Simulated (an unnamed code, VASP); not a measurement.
# Two plane-wave programs on TlCl

```
Tl Cl
1.0
     3.83400    0.00000    0.00000
     0.00000    3.83400    0.00000
     0.00000    0.00000    3.83400
Tl Cl
1 1
Cartesian
  0.0000 0.0000 0.0000
  1.9170 1.9170 1.9170
```

Alike in both runs: task relaxation of cell and atoms; functional PBEsol; k mesh 7 × 7 × 7; occupations fermi-dirac, width 0.05 eV; no spin polarisation.

|  | VASP | unnamed code |
| --- | --- | --- |
| version | VASP 6.6.1 | unnamed code |
| potentials or method | VASP PAW PBE potentials, release 64 (Tl_d, Cl) | unnamed-code PAW |
| plane-wave cutoff (eV) | 500 | 420 |
| valence electrons in the cell | 20 | 20 |

VASP gave:

| Quantity | Value |
| --- | --- |
| gap on the k mesh at the Fermi level, each at its own relaxed structure (eV) | 2.35 |
| relaxed volume (Å³/atom) | 26.72 |
| relaxed cell length with the largest relative difference (Å) | 3.767 |

Task: Which values does the unnamed code return?

Result: gap on the k mesh at the Fermi level, each at its own relaxed structure (eV): 2.35; relaxed volume (Å³/atom): 26.77; relaxed cell length with the largest relative difference (Å): 3.769.

VASP's potentials were made for PBE, not for PBEsol.

Spin-orbit coupling is off throughout. Noted on the unnamed code's run: odd divisions of the mesh miss points on the zone boundary, where band edges often lie, so the gap on the mesh can be too wide; the plane-wave basis is chosen anew once the cell has moved, so the energies of steps on either side of that aren't comparable.

Time and hardware:

- unnamed code: 2.3 s of wall time on 2 threads of an Arm Neoverse V2, started by `dft run input.yaml --threads 2 --pin off --max-ram 5632MiB --backend cpu --events-out ev --progress --plain --runs-dir out`.

Each run was timed once on a host shared with other jobs, which can slow it. The unnamed code's time covers its whole relaxation, of 5 steps. The unnamed code was a development build. These times show the scale of the cost.
